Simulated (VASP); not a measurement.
# MgZn3O4 (Imm2) in VASP: a series of runs

Runs on MgZn3O4. Level: LDA. Tasks: single point.

All numbers are computed with VASP 6.6.1; they aren't measurements. Logs are shortened: lines on timing, memory, paths and dates and some standing lists are left out, and cuts for length are marked.

## 1. The cell of the first run

The structure is orthorhombic, space group Imm2 (No. 44). Conventional cell: a = 3.257 Å, b = 10.357 Å, c = 5.642 Å, α = 90.00°, β = 90.00°, γ = 90.00°. Within 2.6 Å of Mg (site symmetry mm2) lie 5 O at 1.88 to 2.59 Å. Zn (site symmetry mm2) has 5 O at 1.88 to 2.59 Å within 2.6 Å. Within 2.6 Å of Zn (site symmetry m) lie 5 O at 1.88 to 2.59 Å. Within 2.6 Å of O (site symmetry m) lie 4 Zn at 1.88 to 2.59 Å and 1 Mg at 2.59 Å. Within 2.6 Å of O (site symmetry mm2) lie 2 Mg at 1.88 Å and 3 Zn at 1.88 to 2.59 Å. Within 2.6 Å of O (site symmetry mm2) lie 4 Zn at 1.88 to 2.59 Å and 1 Mg at 1.88 Å.

## 2. Single point, LDA

File INCAR:

```
SYSTEM = MgZn3O4
PREC = Accurate
ENCUT = 600
EDIFF = 1E-6
ISMEAR = 0
SIGMA = 0.1
LREAL = .False.
LASPH = .True.
NELM = 120
ALGO = Normal
ISIF = 2
LWAVE = .False.
LCHARG = .True.
LELF = .True.
LVHAR = .True.
NBANDS = 41
GGA_COMPAT = .False.
```

File KPOINTS:

```
Automatic mesh
0
Gamma
  6 6 6
  0 0 0
```

File POSCAR:

```
MgZn3O4
1.0
   -3.2575000000      0.0000000000      0.0000000000
    0.0000000000      5.6421555057      0.0000000000
    1.6287500000     -2.8210777528     -5.1787500000
Mg Zn O
1 3 4
Direct
    0.0000000000      0.3333333300      0.0000000000
    0.5000000000      0.8333333300      0.0000000000
    0.7500000000      0.4166666700      0.5000000000
    0.2500000000      0.9166666700      0.5000000000
    0.7500000000      0.0833333300      0.5000000000
    0.2500000000      0.5833333300      0.5000000000
    0.5000000000      0.1666666700      0.0000000000
    0.0000000000      0.6666666700      0.0000000000
```

Potentials or basis: VASP PAW LDA potentials, release 64 (Mg, Zn, O).

Run with:

```sh
> cat potpaw_LDA.64/Mg/POTCAR potpaw_LDA.64/Zn/POTCAR potpaw_LDA.64/O/POTCAR > POTCAR
> mpirun -np 1 vasp_std > vasp.out
```

OUTCAR:

```text
SYSTEM = MgZn3O4
   PREC = Accurate
   ENCUT = 600
   EDIFF = 1E-6
   ISMEAR = 0
   LREAL = .False.
   LASPH = .True.
   NELM = 120
   ISIF = 2

 ion  position               nearest neighbor table
   1  0.000  0.333  0.000-   7 1.88   7 1.88   8 1.88   5 2.59   6 2.59   3 3.20   3 3.20   4 3.20
                             4 3.20   3 3.20   4 3.20   2 3.26   2 3.26   2 3.26   2 3.26
   2  0.500  0.833  0.000-   8 1.88   8 1.88   7 1.88   1 3.26   1 3.26   1 3.26   1 3.26
   3  0.750  0.417  0.500-   6 1.88   6 1.88   5 1.88   1 3.20   1 3.20   1 3.20
   4  0.250  0.917  0.500-   5 1.88   5 1.88   6 1.88   1 3.20   1 3.20   1 3.20
   5  0.750  0.083  0.500-   4 1.88   4 1.88   3 1.88   1 2.59
   6  0.250  0.583  0.500-   3 1.88   3 1.88   4 1.88   1 2.59
   7  0.500  0.167  0.000-   1 1.88   1 1.88   2 1.88
   8  0.000  0.667  0.000-   2 1.88   2 1.88   1 1.88

  LATTYP: Found a body centered orthorhombic cell.
 ALAT       =     3.2575000000
 B/A-ratio  =     1.7320508076
 C/A-ratio  =     3.1795855718

  Lattice vectors:

 A1 = (  -1.6287500000,   2.8210777528,   5.1787500000)
 A2 = (   1.6287500000,  -2.8210777529,   5.1787500000)
 A3 = (   1.6287500000,   2.8210777529,  -5.1787500000)

Analysis of symmetry for initial positions (statically):
=====================================================================
 Subroutine PRICEL returns:
 Original cell was already a primitive cell.

 Routine SETGRP: Setting up the symmetry group for a
 body centered orthorhombic supercell.

 Subroutine GETGRP returns: Found  4 space group operations
 (whereof  4 operations were pure point group operations)
 out of a pool of  8 trial point group operations.

The static configuration has the point symmetry C_2v.

Analysis of symmetry for dynamics (positions and initial velocities):
=====================================================================
 Subroutine PRICEL returns:
 Original cell was already a primitive cell.

 Routine SETGRP: Setting up the symmetry group for a
 body centered orthorhombic supercell.

 Subroutine GETGRP returns: Found  4 space group operations
 (whereof  4 operations were pure point group operations)
 out of a pool of  8 trial point group operations.

The dynamic configuration has the point symmetry C_2v.

 Subroutine INISYM returns: Found  4 space group operations
 (whereof  4 operations are pure point group operations),
 and found     1 'primitive' translations

----------------------------------------------------------------------------------------

                                     Primitive cell

  volume of cell :      95.1819

  direct lattice vectors                    reciprocal lattice vectors
    -3.257500000  0.000000000  0.000000000    -0.306983883  0.000000000 -0.096548395
     0.000000000  5.642155506  0.000000000     0.000000000  0.177237228 -0.096548395
     1.628750000 -2.821077753 -5.178750000     0.000000000  0.000000000 -0.193096790

  length of vectors
     3.257500000  5.642155506  6.118068144     0.321808479  0.201828213  0.193096790

  position of ions in fractional coordinates (direct lattice)
     0.000000000  0.333333330  0.000000000
     0.500000000  0.833333330  0.000000000
     0.750000000  0.416666670  0.500000000
     0.250000000  0.916666670  0.500000000
     0.750000000  0.083333330  0.500000000
     0.250000000  0.583333330  0.500000000
     0.500000000  0.166666670  0.000000000
     0.000000000  0.666666670  0.000000000

  ion indices of the primitive-cell ions
   primitive index   ion index
                 1           1
                 2           2
                 3           3
                 4           4
                 5           5
                 6           6
                 7           7
                 8           8

----------------------------------------------------------------------------------------

 KPOINTS: Automatic mesh

Automatic generation of k-mesh.
 Grid dimensions read from file:
 generate k-points for:    6    6    6

 Generating k-lattice:

  Cartesian coordinates                     Fractional coordinates (reciprocal lattice)
    -0.051163981  0.000000000 -0.016091399     0.166666667  0.000000000  0.000000000
     0.000000000  0.029539538 -0.016091399     0.000000000  0.166666667  0.000000000
     0.000000000  0.000000000 -0.032182798     0.000000000  0.000000000  0.166666667

  Length of vectors
     0.053634747  0.033638035  0.032182798

  Shift w.r.t. Gamma in fractional coordinates (k-lattice)
     0.000000000  0.000000000  0.000000000

 Subroutine IBZKPT returns following result:
 ===========================================

 Found     46 irreducible k-points:

 Following reciprocal coordinates:
            Coordinates               Weight
  0.000000  0.000000  0.000000      1.000000
  0.166667  0.000000  0.000000      4.000000
  0.333333  0.000000 -0.000000      4.000000
  0.500000  0.000000 -0.000000      2.000000
  0.000000  0.166667  0.000000      4.000000
  0.166667  0.166667  0.000000      8.000000
[... 16 lines left out ...]
  0.333333  0.000000  0.166667      4.000000
  0.500000  0.000000  0.166667      4.000000
 [... further k-points ...]
   k-points           NKPTS =     46   k-points in BZ     NKDIM =     46   number of bands    NBANDS=     41
   number of dos      NEDOS =    301   number of ions     NIONS =      8
   total plane-waves  NPLWV =  67200
   dimension x,y,z NGX =    28 NGY =   48 NGZ =   50
   dimension x,y,z NGXF=    56 NGYF=   96 NGZF=  100
   ions per type =               1   3   4
   NGX,Y,Z   is equivalent  to a cutoff of  14.29, 14.14, 13.59 a.u.
   NGXF,Y,Z  is equivalent  to a cutoff of  28.58, 28.29, 27.17 a.u.
 SYSTEM =  MgZn3O4
   PREC   = accura    normal or accurate (medium, high low for compatibility)
   ISTART =      0    job   : 0-new  1-cont  2-samecut
   ICHARG =      2    charge: 1-file 2-atom 10-const
   ISPIN  =      1    spin polarized calculation?
   LNONCOLLINEAR =      F non collinear calculations
   LSORBIT =      F    spin-orbit coupling
   LASPH  =      T    aspherical Exc in radial PAW
   ENCUT  =  600.0 eV  44.10 Ry    6.64 a.u.   6.51 11.27 12.22*2*pi/ulx,y,z
   NELM   =    120;   NELMIN=  2; NELMDL= -5     # of ELM steps
   EDIFF  = 0.1E-05   stopping-criterion for ELM
   LREAL  =      F    real-space projection
   EDIFFG = 0.1E-04   stopping-criterion for IOM
   NSW    =      0    number of steps for IOM
   IBRION =     -1    ionic relax: 0-MD 1-quasi-New 2-CG
   NFREE  =      0    steps in history (QN), initial steepest desc. (CG)
   ISIF   =      2    stress and relaxation
   ISYM   =      2    0-nonsym 1-usesym 2-fastsym
   POTIM  = 0.5000    time-step for ionic-motion
   TEBEG  =    0.0;   TEEND  =   0.0 temperature during run
   PSTRESS=    0.0 pullay stress
   NELECT =      62.0000    total number of electrons
   NUPDOWN=      -1.0000    fix difference up-down
   EMIN   =  10.00;   EMAX   =-10.00  energy-range for DOS
   EFERMI =   0.00;   METHOD = LEGACY
   ISMEAR =     0;   SIGMA  =   0.10  broadening in eV -4-tet -1-fermi 0-gaus
   EFERMI_NEDOS =   21; number of points for ismear=-14 and -15
   IALGO  =     38    algorithm
   IMIX   =      4    mixing-type and parameters
     AMIX     =   0.40;   BMIX     =  1.00
     AMIX_MAG =   1.60;   BMIX_MAG =  1.00
  volume/ion in A,a.u.               =      11.90        80.29
  Fermi-wavevector in a.u.,A,eV,Ry     =   1.419125  2.681757 27.400979  2.013915
  Thomas-Fermi vector in A             =   2.540178
   LORBIT       =      0    0 simple, 1 ext, 2 COOP (PROOUT), +10 PAW based schemes
   GGA     = CA    functional components
   LHFCALC =     F    Hartree Fock is set to
   AEXX    =    0.0000 exact exchange contribution
   IVDW    =     0    specifies the selected vdW correction
   LEPSILON=     F    determine dielectric tensor
   LRPA    =     F    only Hartree local field effects (RPA)
 non-spin polarized calculation
 Gauss-broadening in eV      SIGMA  =   0.10
  energy-cutoff  :      600.00
  volume of cell :       95.18
 maximum number of plane-waves:      3218
 NGX is ok and might be reduce to    28

 number of electron      62.0000015 magnetization

 Free energy of the ion-electron system (eV)
  ---------------------------------------------------
  ext. energy  EPLUGINS =         0.00000000
  ---------------------------------------------------
  free energy    TOTEN  =       -43.93699897 eV

  energy without entropy =      -43.93699897  energy(sigma->0) =      -43.93699897

 E-fermi :   1.5276     XC(G=0): -11.1406

 val. band max:        1.0308412357   @ k =   0.0000   0.0000   0.0000
 cond. band min:       2.3453318493   @ k =   0.0000   0.0000   0.0000
 fundamental gap:      1.3144906136
 Fermi energy:         1.5275841846

 k-point     1 :       0.0000    0.0000    0.0000
  band No.  band energies     occupation
      1     -16.7080      2.00000
      2     -16.0077      2.00000
      3     -15.8082      2.00000
      4     -15.2974      2.00000
      5      -5.2643      2.00000
      6      -5.2643      2.00000
[... 33 lines left out ...]
     40      11.4192      0.00000
     41      13.7295      0.00000

 k-point     2 :       0.1667    0.0000    0.0000
  band No.  band energies     occupation
      1     -16.5823      2.00000
      2     -15.9793      2.00000
      3     -15.7486      2.00000
      4     -15.2677      2.00000
      5      -5.3125      2.00000
      6      -5.1223      2.00000
[... 33 lines left out ...]
     40      11.2904      0.00000
     41      12.1695      0.00000

 k-point     3 :       0.3333    0.0000   -0.0000
  band No.  band energies     occupation
      1     -16.2881      2.00000
      2     -15.9446      2.00000
      3     -15.6216      2.00000
      4     -15.2216      2.00000
      5      -5.3188      2.00000
      6      -4.7865      2.00000
[... 875 lines left out ...]
      2     -15.9493      2.00000
      3     -15.6582      2.00000
      4     -15.2342      2.00000
      5      -5.3392      2.00000
      6      -4.7705      2.00000
[... 33 lines left out ...]
     40      10.6813      0.00000
     41      11.6755      0.00000

 k-point    24 :       0.5000    0.0000    0.1667
  band No.  band energies     occupation
      1     -16.0414      2.00000
      2     -16.0140      2.00000
      3     -15.5514      2.00000
      4     -15.2100      2.00000
      5      -5.0792      2.00000
      6      -5.0368      2.00000
[... 33 lines left out ...]
     40      10.4849      0.00000
     41      11.3981      0.00000

 [... further k-points ...]

------------------------ aborting loop because EDIFF is reached ----------------------------------------

  FORCE on cell =-STRESS in cart. coord.  units (eV):
  Direction    XX          YY          ZZ          XY          YZ          ZX
  --------------------------------------------------------------------------------------
  -------------------------------------------------------------------------------------
  Total        2.6847078      2.4565852     -5.9770697     -0.0000000      0.0000000      0.0000000
  in kB       45.1911285     41.3511880   -100.6107712     -0.0000000      0.0000000      0.0000000
  external PRESSURE =      -4.6894849 kB  Pullay stress =       0.0000000 kB

 VOLUME and BASIS-vectors are now :
 -----------------------------------------------------------------------------
  energy-cutoff  :      600.00
  volume of cell :       95.18
      direct lattice vectors                 reciprocal lattice vectors
    -3.257500000  0.000000000  0.000000000    -0.306983883  0.000000000 -0.096548395
     0.000000000  5.642155506  0.000000000     0.000000000  0.177237228 -0.096548395
     1.628750000 -2.821077753 -5.178750000     0.000000000  0.000000000 -0.193096790

 POSITION                                       TOTAL-FORCE (eV/Angst)
 -----------------------------------------------------------------------------------
      0.00000      1.88072      0.00000        -0.000000     -0.215331      0.000000
     -1.62875      4.70180      0.00000         0.000000      0.202879      0.000000
     -1.62875      0.94036     -2.58937         0.000000      0.001338      0.013086
      0.00000      3.76144     -2.58937         0.000000      0.001338     -0.013086
     -1.62875     -0.94036     -2.58937        -0.000000      0.002101     -0.306877
      0.00000      1.88072     -2.58937         0.000000      0.002101      0.306877
     -1.62875      0.94036      0.00000         0.000000     -0.106831      0.000000
      0.00000      3.76144      0.00000         0.000000      0.112405      0.000000
 -----------------------------------------------------------------------------------
    total drift:                               -0.000003     -0.000065      0.000001

  FREE ENERGIE OF THE ION-ELECTRON SYSTEM (eV)
  ---------------------------------------------------
  free  energy   TOTEN  =       -43.9369989665 eV

  energy  without entropy=      -43.9369989665  energy(sigma->0) =      -43.93699897
```

Run time: 5.7 min. Hardware: 1 thread of Oxide Virtual Turin-like, shared host; peak memory 0.3 GiB.

Results:

* Free energy: -43.9370 eV
* Pressure: -0.5 GPa
* Largest force: 0.307 eV/Å
* Band gap on the k mesh: 1.31 eV

Forces on the atoms (eV/Å):
```
Mg   0.000 -0.215  0.000
Zn   0.000  0.203  0.000
Zn   0.000  0.001  0.013
Zn   0.000  0.001 -0.013
O    0.000  0.002 -0.307
O    0.000  0.002  0.307
O    0.000 -0.107  0.000
O    0.000  0.112  0.000
```

Caveat: the stress differs along the axes, from -10 to 5 GPa. A k mesh can miss the band edges.

## 3. Single point, LDA

This run uses another cell than the first one, of 10.81 Å³/atom.

File INCAR:

```
SYSTEM = MgZn3O4
ALGO = Normal
EDIFF = 1E-6
ENCUT = 600
GGA = CA
GGA_COMPAT = .False.
ISIF = 2
ISMEAR = 0
LASPH = .True.
LCHARG = .False.
LREAL = .False.
LWAVE = .False.
NBANDS = 41
NELM = 120
PREC = Accurate
SIGMA = 0.02
```

File KPOINTS:

```
k-points
0
Gamma
  8 8 8
  0 0 0
```

File POSCAR:

```
MgZn3O4
1.0
   -3.3967826176      0.0000000000      0.0000000000
    0.0000000000      5.8723814578      0.0000000000
    1.6983913088     -2.9361907289     -4.3369194718
Mg Zn O
1 3 4
Direct
    0.0000000000      0.3312968998      0.0000000000
    0.5000000000      0.8347681758      0.0000000000
    0.7495684488      0.4164432544      0.4991368976
    0.2504315512      0.9173063568      0.5008631024
    0.7572643714      0.0905946433      0.5145287429
    0.2427356286      0.5760659004      0.4854712571
    0.5000000000      0.1638857438      0.0000000000
    0.0000000000      0.6696390255      0.0000000000
```

Potentials or basis: VASP PAW LDA potentials, release 64 (Mg, Zn, O).

Run with:

```sh
> cat potpaw_LDA.64/Mg/POTCAR potpaw_LDA.64/Zn/POTCAR potpaw_LDA.64/O/POTCAR > POTCAR
> mpirun -np 1 vasp_std > vasp.out
```

It took 10 min on 1 thread of Oxide Virtual Turin-like, shared host; peak memory 0.42 GiB.

It converged, with:

```
Free energy            : -44.7738 eV
Pressure               : 0.1 GPa
Largest force          : 0.079 eV/Å
Band gap on the k mesh : 1.27 eV (least direct gap 1.62 eV)
```

Forces in eV/Å, atoms in the order of the input:
```
Mg   0.000  0.005  0.000
Zn   0.000 -0.011  0.000
Zn   0.000  0.001 -0.001
Zn   0.000  0.001  0.001
O    0.000 -0.001 -0.042
O    0.000 -0.001  0.042
O    0.000  0.079  0.000
O    0.000 -0.073  0.000
```

Stress tensor (GPa, compression positive):
```
 0.27  0.00  0.00
 0.00  0.25  0.00
 0.00  0.00 -0.13
```

Levels at points of the mesh, in eV from the valence-band top:
```tsv
k point	band 27	band 28	band 29	band 30	band 31	band 32	band 33	band 34	band 35	band 36
(0.00, 0.00, 0.00)	-1.09	-1.07	-0.41	-0.39	-0.34	1.27	5.33	6.03	6.52	8.91
(0.50, 0.00, 0.00)	-2.17	-1.99	-1.32	-0.83	-0.69	6.13	6.18	7.89	7.95	8.18
(0.00, 0.50, 0.00)	-1.71	-1.21	-0.85	-0.67	-0.55	3.88	4.18	6.38	7.30	8.77
(0.50, 0.50, 0.00)	-2.04	-1.78	-1.53	-1.03	-0.34	6.00	6.03	6.06	6.59	8.15
(0.00, 0.00, 0.50)	-1.60	-1.06	-1.00	-0.62	-0.59	4.50	4.52	6.03	6.74	8.87
```
